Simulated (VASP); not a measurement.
Here is a VASP 6.6.1 calculation.

File INCAR:

```
SYSTEM = AlN
  PREC = Accurate
  ENCUT = 520
  EDIFF = 1E-6
  ISMEAR = -1
  SIGMA = 0.01
  LREAL = Auto
  LASPH = .True.
  NELM = 60
  ALGO = Normal
  ISIF = 2
  LWAVE = .False.
  LCHARG = .True.
  GGA = PE
  LELF = .True.
  LVHAR = .True.
  NBANDS = 186
```

Contents of KPOINTS:

```
Automatic mesh
0
Gamma
  1 1 1
  0.25 0.25 0.25
```

Contents of POSCAR:

```
AlN
1.0
    9.3892708692      0.0000000866      0.0000000000
   -4.6946355096      8.1313470524      0.0000000000
    0.0000000000      0.0000000000     10.0348065929
Al N
36 36
Direct
    0.2216422954      0.1103771283      0.2494636278
    0.1104899921      0.2215270626      0.4994578450
    0.2216635310      0.1103862707      0.7494518655
    0.1104855144      0.2215136255      0.9994595309
    0.2216302928      0.4437024255      0.2494596461
    0.1104948565      0.5548710309      0.4994589371
    0.2216380680      0.4437038972      0.7494577300
    0.1105054391      0.5548780714      0.9994562228
    0.2216377271      0.7770599544      0.2494572897
    0.1104794551      0.8881896116      0.4994627628
    0.2216465354      0.7770546635      0.7494549526
    0.1104896197      0.8882026506      0.9994471401
    0.5549924566      0.1103803863      0.2494679730
    0.4438368379      0.2215205241      0.4994612599
    0.5549908365      0.1103744215      0.7494541785
    0.4438202990      0.2215083629      0.9994605504
    0.5549728258      0.4436999470      0.2494563948
    0.4438198235      0.5548446072      0.4994545820
    0.5549811766      0.4437060399      0.7494592818
    0.4438098050      0.5548306861      0.9994612211
    0.5549509770      0.7770241242      0.2494609767
    0.4438229306      0.8881911468      0.4994610894
    0.5549559111      0.7770309806      0.7494614291
    0.4438166434      0.8881960179      0.9994608267
    0.8883128044      0.1103757702      0.2494655016
    0.7771647040      0.2215378324      0.4994662011
    0.8883108717      0.1103686690      0.7494552997
    0.7771730751      0.2215351892      0.9994582848
    0.8883251911      0.4437173256      0.2494567945
    0.7771555347      0.5548545853      0.4994565758
    0.8883304082      0.4437238219      0.7494578330
    0.7771689687      0.5548630223      0.9994595606
    0.8883051299      0.7770460991      0.2494621580
    0.7771218471      0.8881774970      0.4994554552
    0.8883044040      0.7770441369      0.7494488645
    0.7771498066      0.8881865340      0.9994656550
    0.2214415731      0.1105942994      0.4400479115
    0.1106995225      0.2213062851      0.1900513879
    0.2214360587      0.1105937274      0.9400516194
    0.1107026297      0.2213066271      0.6900471596
    0.2214165464      0.4439173175      0.4400473464
    0.1107183795      0.5546549274      0.1900470870
    0.2214139856      0.4439164377      0.9400445642
    0.1107219588      0.5546569007      0.6900400868
    0.2214265844      0.7772650493      0.4400336981
    0.1106920196      0.8879795248      0.1900443081
    0.2214264303      0.7772640724      0.9400447876
    0.1106930231      0.8879778220      0.6900436475
    0.5547813126      0.1105910640      0.4400464931
    0.4440335718      0.2213042258      0.1900506620
    0.5547730960      0.1105862117      0.9400448475
    0.4440357355      0.2212967935      0.6900475959
    0.5547709787      0.4439219460      0.4400525587
    0.4440277333      0.5546241037      0.1900477739
    0.5547623519      0.4439161818      0.9400488222
    0.4440371229      0.5546343111      0.6900395078
    0.5547451792      0.7772392300      0.4400402601
    0.4440297716      0.8879764633      0.1900426761
    0.5547454642      0.7772405324      0.9400434079
    0.4440382420      0.8879800068      0.6900353376
    0.8880976455      0.1105778600      0.4400557455
    0.7773793313      0.2213214607      0.1900544748
    0.8880962427      0.1105818720      0.9400520696
    0.7773874797      0.2213313725      0.6900511446
    0.8881000654      0.4439243632      0.4400465518
    0.7773714730      0.5546471824      0.1900556196
    0.8880986358      0.4439276272      0.9400518481
    0.7773700039      0.5546379006      0.6900476598
    0.8880937743      0.7772560030      0.4400508664
    0.7773550207      0.8879761192      0.1900536681
    0.8880953049      0.7772590063      0.9400470840
    0.7773541064      0.8879745180      0.6900428719
```

Potentials or basis: VASP PAW PBE potentials, release 64 (Al, N).

Command:

```bash
$ cat potpaw_PBE.64/Al/POTCAR potpaw_PBE.64/N/POTCAR > POTCAR
$ mpirun -np 1 vasp_std > vasp.out
```

Q: What does it give for the pressure?

A: -0.2 GPa.

Q: What does it give for the largest force?

A: 0.047 eV/Å.

Q: Estimate the band gap on the k mesh.

A: 5.44 eV.

Stress tensor (GPa, compression positive):
```
-0.42 -0.18  0.00
-0.18 -0.64  0.00
 0.00  0.00  0.37
```

Caveat: a shifted mesh leaves out Γ, where band edges can lie. A k mesh can miss the band edges.

Run time: the PBE single point behind this (72 atoms in its input) took 56 min (wall time) on one MPI rank of Intel Xeon Platinum 8259CL (Skylake/Cascade Lake). The host was shared with other jobs.
